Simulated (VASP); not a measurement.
**GaWSeSN (an interface model): single point with PBEsol+D4**

The system is GaWSeSN (an interface model).

```xyz
5
Lattice="3.1836 0.0000 0.0000 -1.5918 2.7570 0.0000 0.0000 0.0000 21.4000" Properties=species:S:1:pos:R:3 pbc="T T T"
S     1.5918    0.9190    7.5065
W     0.0000    1.8380    9.0470
Se    1.5918    0.9190   10.7587
Ga    0.0000    1.8380   13.8481
N     0.0000    0.0000   13.8697
```

```json
{"Program": "VASP 6.6.1", "Task": "single point", "Functional": "PBEsol", "Dispersion": "D4", "Potentials or basis": "VASP PAW PBE potentials, release 64 (S, W_sv, Se, Ga_d, N)", "Cutoff": "520 eV", "k mesh": "12 × 12 × 1", "Occupations": "gaussian, width 0.04 eV", "Spin": "no spin polarisation"}
```

| Item | Value |
| --- | --- |
| Largest force | 0.060 eV/Å |
| Band gap on the k mesh | 1.77 eV (least direct gap 1.87 eV) |
| Dispersion energy per atom | -0.191 eV |

Forces in eV/Å, atoms in the order of the input:
```
S    0.000  0.000 -0.018
W    0.000  0.000 -0.044
Se   0.000  0.000  0.060
Ga   0.000  0.000 -0.001
N    0.000  0.000  0.003
```

Levels at points of the mesh, in eV from the valence-band top:
```csv
k point,band 20,band 21,band 22,band 23,band 24,band 25
"(0.00, 0.00, 0.00)",-0.83,-0.83,-0.26,2.25,3.03,3.03
"(0.50, 0.00, 0.00)",-1.10,-0.95,-0.88,2.83,2.84,3.49
```

Run time: 3.7 min on 1 thread of Intel Xeon 8481C, with other jobs on the host, peak memory 0.38 GiB.

Caveat: the PAW data sets were made with another functional, which shifts forces and pressure a little; spin-orbit coupling is left out, which moves the levels of the heavy elements.
